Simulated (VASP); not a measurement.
Set up this calculation in VASP 6.6.1, as the native input.

- Task: relaxation of cell and atoms
- Functional: LDA
- Potentials or basis: VASP PAW LDA potentials, release 64 (Ti_sv, N)
- Cutoff: 600 eV
- k mesh: 18 × 18 × 18
- Occupations: gaussian, width 0.1 eV
- Spin: no spin polarisation
- Dipole correction: no
- Further INCAR settings: ALGO = Normal; EDIFF = 1e-07; IBRION = 2; EDIFFG = -0.002; NSW = 100; ISIF = 3

The structure of TiN lies in POSCAR:

```
TiN
1.0
    0.0000000000      2.0864398250      2.0864398250
    2.0864398250      0.0000000000      2.0864398250
    2.0864398250      2.0864398250      0.0000000000
Ti N
1 1
Direct
    0.0000000000      0.0000000000      0.0000000000
    0.5000000000      0.5000000000      0.5000000000
```

One way to write it, as run:

INCAR

```
ALGO = Normal
EDIFF = 1E-7
EDIFFG = -0.002
ENCUT = 600
GGA = CA
GGA_COMPAT = False
IBRION = 2
ISIF = 3
ISMEAR = 0
LASPH = True
LCHARG = False
LREAL = False
LWAVE = False
NELM = 120
NELMIN = 4
NSW = 100
PREC = Accurate
SIGMA = 0.1
```

KPOINTS

```
k-points
0
Gamma
  18 18 18
```

Potentials or basis: VASP PAW LDA potentials, release 64 (Ti_sv, N).

The run is started by

```console
$ cat potpaw_LDA.64/Ti_sv/POTCAR potpaw_LDA.64/N/POTCAR > POTCAR
$ mpirun -np 1 vasp_std > vasp.out
```

Results of the run:

```json
{
 "Relaxed volume": "9.10 Å³/atom",
 "Relaxed cell": "a = 2.953 Å, b = 2.953 Å, c = 2.953 Å, α = 60.00°, β = 60.00°, γ = 60.00°",
 "Space group after relaxing (to 0.1 Å)": "Fm-3m (No. 225)",
 "Energy gained by relaxing": "0.0 meV/atom",
 "Ionic steps": "3",
 "Pressure after relaxing": "0.0 GPa",
 "Band gap on the k mesh": "zero (an odd number of electrons rules out a gap without spin polarisation)"
}
```

Caveat: an odd number of electrons without spin polarisation forces a metal; a magnetic or distorted state may lie lower.

It took 74 s on 1 thread of Intel Xeon 8481C, on a shared host, peak memory 0.18 GiB.
